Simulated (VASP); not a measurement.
# HgPt3 (P4/mmm) in VASP: single point with LDA

Aim: the single point of HgPt3 with LDA.

Everything below comes from runs of VASP 6.6.1. Logs are shortened: lines on timing, memory, paths and dates and some standing lists are left out, and cuts for length are marked.

### Step 1. The cell of the first run

The structure is tetragonal, space group P4/mmm (No. 123). Conventional cell: a = 3.973 Å, b = 3.973 Å, c = 4.271 Å, α = 90.00°, β = 90.00°, γ = 90.00°. Within 3.7 Å of Hg (site symmetry 4/mmm) lie 12 Pt at 2.81 to 2.92 Å. Within 3.7 Å of Pt (site symmetry mmm) lie 8 Pt at 2.81 to 2.92 Å and 4 Hg at 2.92 Å. Pt (site symmetry 4/mmm) has 4 Hg at 2.81 Å and 8 Pt at 2.92 Å within 3.7 Å.

### Step 2. Single point, LDA (strain +0.0750 x Voigt [0, 1, 0, 0, 0, 0])

Contents of INCAR:

```
ALGO = Normal ; EDIFF = 1E-6
ENCUT = 570 ; GGA = CA
GGA_COMPAT = F ; ISIF = 2
ISMEAR = 0 ; LASPH = T
LCHARG = F ; LREAL = F
LWAVE = F ; NBANDS = 45
NELM = 120 ; PREC = Accurate
SIGMA = 0.15
```

Contents of KPOINTS:

```
k-points
0
Gamma
  12 12 12
```

Contents of POSCAR:

```
HgPt3
1.0
    3.9726881452      0.0000000000      0.0000000000
    0.0000000000      4.2706397561      0.0000000000
    0.0000000000      0.0000000000      3.9726881452
Hg Pt
1 3
Direct
    0.0000000000      0.0000000000      0.0000000000
    0.0000000000      0.5000000000      0.5000000000
    0.5000000000      0.5000000000      0.0000000000
    0.5000000000      0.0000000000      0.5000000000
```

Potentials or basis: VASP PAW LDA potentials, release 64 (Hg_sv_GW, Pt_sv_GW).

The run is started by

```console
$ cat potpaw_LDA.64/Hg_sv_GW/POTCAR potpaw_LDA.64/Pt_sv_GW/POTCAR > POTCAR
$ mpirun -np 1 vasp_std > vasp.out
```

OUTCAR:

```text
EDIFF = 1E-6
   ENCUT = 570
   GGA = CA
   ISIF = 2
   ISMEAR = 0
   LASPH = T
   LREAL = F
   NELM = 120
   PREC = Accurate

 ion  position               nearest neighbor table
   1  0.000  0.000  0.000-   4 2.81   4 2.81   4 2.81   4 2.81   3 2.92   2 2.92   3 2.92   2 2.92
                             3 2.92   2 2.92   2 2.92   3 2.92
   2  0.000  0.500  0.500-   3 2.81   3 2.81   3 2.81   3 2.81   1 2.92   1 2.92   4 2.92   1 2.92
                             4 2.92   4 2.92   1 2.92   4 2.92
   3  0.500  0.500  0.000-   2 2.81   2 2.81   2 2.81   2 2.81   4 2.92   1 2.92   4 2.92   4 2.92
                             1 2.92   4 2.92   1 2.92   1 2.92
   4  0.500  0.000  0.500-   1 2.81   1 2.81   1 2.81   1 2.81   3 2.92   2 2.92   3 2.92   3 2.92
                             3 2.92   2 2.92   2 2.92   2 2.92

  LATTYP: Found a simple tetragonal cell.
 ALAT       =     3.9726881452
 C/A-ratio  =     1.0750000000

  Lattice vectors:

 A1 = (  -3.9726881452,   0.0000000000,   0.0000000000)
 A2 = (   0.0000000000,   0.0000000000,   3.9726881452)
 A3 = (   0.0000000000,   4.2706397561,   0.0000000000)

Analysis of symmetry for initial positions (statically):
=====================================================================
 Subroutine PRICEL returns:
 Original cell was already a primitive cell.

 Routine SETGRP: Setting up the symmetry group for a
 simple tetragonal supercell.

 Subroutine GETGRP returns: Found 16 space group operations
 (whereof 16 operations were pure point group operations)
 out of a pool of 16 trial point group operations.

The static configuration has the point symmetry D_4h.

Analysis of symmetry for dynamics (positions and initial velocities):
=====================================================================
 Subroutine PRICEL returns:
 Original cell was already a primitive cell.

 Routine SETGRP: Setting up the symmetry group for a
 simple tetragonal supercell.

 Subroutine GETGRP returns: Found 16 space group operations
 (whereof 16 operations were pure point group operations)
 out of a pool of 16 trial point group operations.

The dynamic configuration has the point symmetry D_4h.

 Subroutine INISYM returns: Found 16 space group operations
 (whereof 16 operations are pure point group operations),
 and found     1 'primitive' translations

----------------------------------------------------------------------------------------

                                     Primitive cell

  volume of cell :      67.4003

  direct lattice vectors                    reciprocal lattice vectors
     3.972688145  0.000000000  0.000000000     0.251718726  0.000000000  0.000000000
     0.000000000  4.270639756  0.000000000     0.000000000  0.234156955  0.000000000
     0.000000000  0.000000000  3.972688145     0.000000000  0.000000000  0.251718726

  length of vectors
     3.972688145  4.270639756  3.972688145     0.251718726  0.234156955  0.251718726

  position of ions in fractional coordinates (direct lattice)
     0.000000000  0.000000000  0.000000000
     0.000000000  0.500000000  0.500000000
     0.500000000  0.500000000  0.000000000
     0.500000000  0.000000000  0.500000000

  ion indices of the primitive-cell ions
   primitive index   ion index
                 1           1
                 2           2
                 3           3
                 4           4

----------------------------------------------------------------------------------------

 KPOINTS: k-points

Automatic generation of k-mesh.
 Grid dimensions read from file:
 generate k-points for:   12   12   12

 Generating k-lattice:

  Cartesian coordinates                     Fractional coordinates (reciprocal lattice)
     0.020976561  0.000000000  0.000000000     0.083333333  0.000000000  0.000000000
     0.000000000  0.019513080  0.000000000     0.000000000  0.083333333  0.000000000
     0.000000000  0.000000000  0.020976561     0.000000000  0.000000000  0.083333333

  Length of vectors
     0.020976561  0.019513080  0.020976561

  Shift w.r.t. Gamma in fractional coordinates (k-lattice)
     0.000000000  0.000000000  0.000000000

 Subroutine IBZKPT returns following result:
 ===========================================

 Found    196 irreducible k-points:

 Following reciprocal coordinates:
            Coordinates               Weight
  0.000000  0.000000  0.000000      1.000000
  0.083333  0.000000  0.000000      4.000000
  0.166667  0.000000  0.000000      4.000000
  0.250000  0.000000  0.000000      4.000000
  0.333333  0.000000  0.000000      4.000000
  0.416667  0.000000  0.000000      4.000000
[... 16 lines left out ...]
  0.083333  0.250000  0.000000      8.000000
  0.166667  0.250000  0.000000      8.000000
 [... further k-points ...]
   k-points           NKPTS =    196   k-points in BZ     NKDIM =    196   number of bands    NBANDS=     45
   number of dos      NEDOS =    301   number of ions     NIONS =      4
   total plane-waves  NPLWV =  36864
   dimension x,y,z NGX =    32 NGY =   36 NGZ =   32
   dimension x,y,z NGXF=    64 NGYF=   72 NGZF=   64
   ions per type =               1   3
   NGX,Y,Z   is equivalent  to a cutoff of  13.39, 14.01, 13.39 a.u.
   NGXF,Y,Z  is equivalent  to a cutoff of  26.78, 28.03, 26.78 a.u.
 SYSTEM =  unknown system
   PREC   = accura    normal or accurate (medium, high low for compatibility)
   ISTART =      0    job   : 0-new  1-cont  2-samecut
   ICHARG =      2    charge: 1-file 2-atom 10-const
   ISPIN  =      1    spin polarized calculation?
   LNONCOLLINEAR =      F non collinear calculations
   LSORBIT =      F    spin-orbit coupling
   LASPH  =      T    aspherical Exc in radial PAW
   ENCUT  =  570.0 eV  41.89 Ry    6.47 a.u.   7.73  8.31  7.73*2*pi/ulx,y,z
   NELM   =    120;   NELMIN=  2; NELMDL= -5     # of ELM steps
   EDIFF  = 0.1E-05   stopping-criterion for ELM
   LREAL  =      F    real-space projection
   EDIFFG = 0.1E-04   stopping-criterion for IOM
   NSW    =      0    number of steps for IOM
   IBRION =     -1    ionic relax: 0-MD 1-quasi-New 2-CG
   NFREE  =      0    steps in history (QN), initial steepest desc. (CG)
   ISIF   =      2    stress and relaxation
   ISYM   =      2    0-nonsym 1-usesym 2-fastsym
   POTIM  = 0.5000    time-step for ionic-motion
   TEBEG  =    0.0;   TEEND  =   0.0 temperature during run
   PSTRESS=    0.0 pullay stress
   NELECT =      74.0000    total number of electrons
   NUPDOWN=      -1.0000    fix difference up-down
   EMIN   =  10.00;   EMAX   =-10.00  energy-range for DOS
   EFERMI =   0.00;   METHOD = LEGACY
   ISMEAR =     0;   SIGMA  =   0.15  broadening in eV -4-tet -1-fermi 0-gaus
   EFERMI_NEDOS =   21; number of points for ismear=-14 and -15
   IALGO  =     38    algorithm
   IMIX   =      4    mixing-type and parameters
     AMIX     =   0.40;   BMIX     =  1.00
     AMIX_MAG =   1.60;   BMIX_MAG =  1.00
  volume/ion in A,a.u.               =      16.85       113.71
  Fermi-wavevector in a.u.,A,eV,Ry     =   1.688877  3.191515 38.807988  2.852307
  Thomas-Fermi vector in A             =   2.771105
   LORBIT       =      0    0 simple, 1 ext, 2 COOP (PROOUT), +10 PAW based schemes
   GGA     = CA    functional components
   LHFCALC =     F    Hartree Fock is set to
   AEXX    =    0.0000 exact exchange contribution
   IVDW    =     0    specifies the selected vdW correction
   LEPSILON=     F    determine dielectric tensor
   LRPA    =     F    only Hartree local field effects (RPA)
 non-spin polarized calculation
 Gauss-broadening in eV      SIGMA  =   0.15
  energy-cutoff  :      570.00
  volume of cell :       67.40
 maximum number of plane-waves:      2110
 NGX is ok and might be reduce to    32

 number of electron      74.0000007 magnetization

 Free energy of the ion-electron system (eV)
  ---------------------------------------------------
  ext. energy  EPLUGINS =         0.00000000
  ---------------------------------------------------
  free energy    TOTEN  =       -22.71905775 eV

  energy without entropy =      -22.66843317  energy(sigma->0) =      -22.69374546

 E-fermi :   8.7078     XC(G=0): -13.6899

 val. band max:        8.7076227194   @ k =   0.5000   0.3333   0.3333
 cond. band min:       8.7110570951   @ k =   0.5000   0.5000   0.5000
 fundamental gap:      0.0034343757
 Fermi energy:         8.7078450482

 k-point     1 :       0.0000    0.0000    0.0000
  band No.  band energies     occupation
      1    -105.6737      2.00000
      2     -88.9977      2.00000
      3     -88.9286      2.00000
      4     -88.9102      2.00000
      5     -54.3040      2.00000
      6     -54.3040      2.00000
[... 37 lines left out ...]
     44      18.3773      0.00000
     45      18.7609      0.00000

 k-point     2 :       0.0833    0.0000    0.0000
  band No.  band energies     occupation
      1    -105.6737      2.00000
      2     -88.9975      2.00000
      3     -88.9280      2.00000
      4     -88.9105      2.00000
      5     -54.3040      2.00000
      6     -54.3040      2.00000
[... 37 lines left out ...]
     44      18.4010      0.00000
     45      18.9171      0.00000

 k-point     3 :       0.1667    0.0000    0.0000
  band No.  band energies     occupation
      1    -105.6737      2.00000
      2     -88.9974      2.00000
      3     -88.9272      2.00000
      4     -88.9115      2.00000
      5     -54.3041      2.00000
      6     -54.3039      2.00000
[... 37 lines left out ...]
     44      18.2265      0.00000
     45      19.1527      0.00000

 k-point     4 :       0.2500    0.0000    0.0000
  band No.  band energies     occupation
      1    -105.6737      2.00000
      2     -88.9972      2.00000
      3     -88.9257      2.00000
      4     -88.9130      2.00000
      5     -54.3042      2.00000
      6     -54.3038      2.00000
[... 901 lines left out ...]
     44      17.9270      0.00000
     45      18.0038      0.00000

 k-point    23 :       0.0833    0.2500    0.0000
  band No.  band energies     occupation
      1    -105.6737      2.00000
      2     -88.9971      2.00000
      3     -88.9283      2.00000
      4     -88.9105      2.00000
      5     -54.3040      2.00000
      6     -54.3039      2.00000
[... 37 lines left out ...]
     44      18.0332      0.00000
     45      18.1345      0.00000

 k-point    24 :       0.1667    0.2500    0.0000
  band No.  band energies     occupation
      1    -105.6737      2.00000
      2     -88.9971      2.00000
      3     -88.9273      2.00000
      4     -88.9115      2.00000
      5     -54.3041      2.00000
      6     -54.3039      2.00000
[... 37 lines left out ...]
     44      18.0390      0.00000
     45      18.7153      0.00000

 [... further k-points ...]
[... 5 lines left out ...]
  --------------------------------------------------------------------------------------
  -------------------------------------------------------------------------------------
  Total       -5.5382797     -7.0732134     -5.5382797      0.0000000      0.0000000      0.0000000
  in kB     -131.6508224   -168.1378366   -131.6508224      0.0000000      0.0000000      0.0000000
  external PRESSURE =    -143.8131605 kB  Pullay stress =       0.0000000 kB

 VOLUME and BASIS-vectors are now :
 -----------------------------------------------------------------------------
  energy-cutoff  :      570.00
  volume of cell :       67.40
      direct lattice vectors                 reciprocal lattice vectors
     3.972688145  0.000000000  0.000000000     0.251718726  0.000000000  0.000000000
     0.000000000  4.270639756  0.000000000     0.000000000  0.234156955  0.000000000
     0.000000000  0.000000000  3.972688145     0.000000000  0.000000000  0.251718726

 POSITION                                       TOTAL-FORCE (eV/Angst)
 -----------------------------------------------------------------------------------
      0.00000      0.00000      0.00000         0.000000      0.000000      0.000000
      0.00000      2.13532      1.98634         0.000000      0.000000      0.000000
      1.98634      2.13532      0.00000         0.000000      0.000000      0.000000
      1.98634      0.00000      1.98634         0.000000      0.000000      0.000000
 -----------------------------------------------------------------------------------
    total drift:                                0.000000     -0.000000     -0.000000

  FREE ENERGIE OF THE ION-ELECTRON SYSTEM (eV)
  ---------------------------------------------------
  free  energy   TOTEN  =       -22.7190577513 eV

  energy  without entropy=      -22.6684331677  energy(sigma->0) =      -22.69374546
```

Run time: 6.4 min. Hardware: 1 thread of Intel Xeon Platinum 8559C (Emerald Rapids), shared host; peak memory 0.67 GiB.

Results:

```yaml
Free_energy: -22.7191 eV
Pressure: -14.4 GPa
Band_gap_on_the_k_mesh: zero (bands 37 and 38 overlap by 1.09 eV)
```

Levels at points of the mesh, in eV from the Fermi level:
```csv
k point,band 35,band 36,band 37,band 38,band 39,band 40
"(0.00, 0.00, 0.00)",0.32,0.32,0.57,0.86,1.78,1.78
"(0.50, 0.00, 0.00)",-1.56,-1.36,-0.78,0.31,4.18,5.80
"(0.00, 0.50, 0.00)",-1.48,-1.10,-0.31,0.86,5.27,6.59
"(0.50, 0.50, 0.00)",-1.46,-1.46,-0.43,0.13,1.38,1.38
"(0.50, 0.00, 0.50)",-1.13,-1.12,0.11,0.58,1.98,1.98
"(0.50, 0.50, 0.50)",-0.81,-0.71,-0.03,0.00,0.20,0.20
```

Caveat: the cell differs from its parent crystal (strain +0.0750 x Voigt [0, 1, 0, 0, 0, 0]); the cell stands under tension; spin-orbit coupling is left out, which moves the levels of the heavy elements.
